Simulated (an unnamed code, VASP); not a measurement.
**Two plane-wave programs on TaF3**

```
Ta F
1.0
     3.90120    0.00000    0.00000
     0.00000    3.90120    0.00000
     0.00000    0.00000    3.90120
Ta F
1 3
Direct
  0.00000 0.00000 0.00000
  0.00000 0.00000 0.50000
  0.00000 0.50000 0.00000
  0.50000 0.00000 0.00000
```

Alike in both runs: task relaxation of cell and atoms; functional PBE; k mesh 7 × 7 × 7; occupations fermi-dirac, width 0.05 eV; no spin polarisation; Hubbard terms Ta d U = 6.0 eV.

|  | VASP | unnamed code |
| --- | --- | --- |
| version | VASP 6.6.1 | unnamed code |
| potentials or method | VASP PAW PBE potentials, release 64 (Ta_pv, F) | unnamed-code PAW |
| plane-wave cutoff (eV) | 600 | 420 |
| valence electrons in the cell | 32 | 34 |

|  | VASP | unnamed code | unnamed code less VASP |
| --- | --- | --- | --- |
| gap on the k mesh at the Fermi level, each at its own relaxed structure (eV) | none | none | - |
| relaxed volume (Å³/atom) | 18.45 | 18.03 | -0.422 |
| relaxed cell length with the largest relative difference (Å) | 4.195 | 4.163 | -0.0322 |

The programs project onto different local orbitals, so the same U acts differently, and such runs can settle in different states. A gap of «none» marks a metal or a gap that the smearing closes. VASP's potentials hold 32 valence electrons a cell and the unnamed code's 34, so a difference there can come from the potentials and not from the codes.

Spin-orbit coupling is off throughout. Noted on VASP's run: the volume moved by over 15 %. Noted on the unnamed code's run: the volume moved by over 15 %; the plane-wave basis is chosen anew once the cell has moved, so the energies of steps on either side of that aren't comparable.

Cost of the runs:

|  | VASP | unnamed code |
| --- | --- | --- |
| wall time | not given | 16 s |
| run on | 1 core | 2 threads |
| processor | AMD EPYC 7R43 (Zen 3) | Arm Neoverse V1 |
| launch command | `mpirun -np 1 vasp_std > vasp.out` | `dft run input.yaml --threads 2 --pin off --max-ram 5632MiB --backend cpu --events-out ev --progress --plain --runs-dir out` |

Each time is that of a single run on a shared host, so it is rough. The unnamed code's time covers its whole relaxation, of 10 steps. The unnamed code was a development build. These times show the scale of the cost.
